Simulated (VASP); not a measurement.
Wanted: the native input for a VASP 6.6.1 run.

```yaml
Task: single point
Functional: LDA
Potentials_or_basis: VASP PAW LDA potentials, release 64 (In_d, As)
Cutoff: 500 eV
k_mesh: 6 × 6 × 6
Occupations: gaussian, width 0.1 eV
Spin: no spin polarisation
Dipole_correction: no
Further_INCAR_settings: ALGO = Normal; EDIFF = 1e-06; NBANDS = 16
```

The structure of InAs lies in POSCAR:

```
InAs
1.0
    0.0000000000      3.0500000000      3.0500000000
    3.0500000000      0.0000000000      3.0500000000
    3.0500000000      3.0500000000      0.0000000000
In As
1 1
Direct
    0.0000000000      0.0000000000      0.0000000000
    0.2500000000      0.2500000000      0.2500000000
```

These files were run (other wordings do the same):

INCAR

```
ALGO = Normal ; EDIFF = 1E-6
ENCUT = 500 ; GGA = CA
GGA_COMPAT = F ; ISIF = 2
ISMEAR = 0 ; LASPH = T
LCHARG = F ; LREAL = F
LWAVE = F ; NBANDS = 16
NELM = 120 ; PREC = Accurate
SIGMA = 0.1
```

KPOINTS

```
k-points
0
Gamma
  6 6 6
```

Potentials or basis: VASP PAW LDA potentials, release 64 (In_d, As).

Launch:

```console
$ cat potpaw_LDA.64/In_d/POTCAR potpaw_LDA.64/As/POTCAR > POTCAR
$ mpirun -np 1 vasp_std > vasp.out
```

Results of the run:

```yaml
Pressure: -1.8 GPa
Band_gap_on_the_k_mesh: zero (filled and empty bands touch)
```

Caveat: semilocal functionals underestimate gaps, and a narrow one can read as zero; spin-orbit coupling is left out, which moves the levels of the heavy elements.

Run time: 9.3 s on 1 thread of Intel Xeon 8481C, with other jobs on the host, peak memory 0.15 GiB.
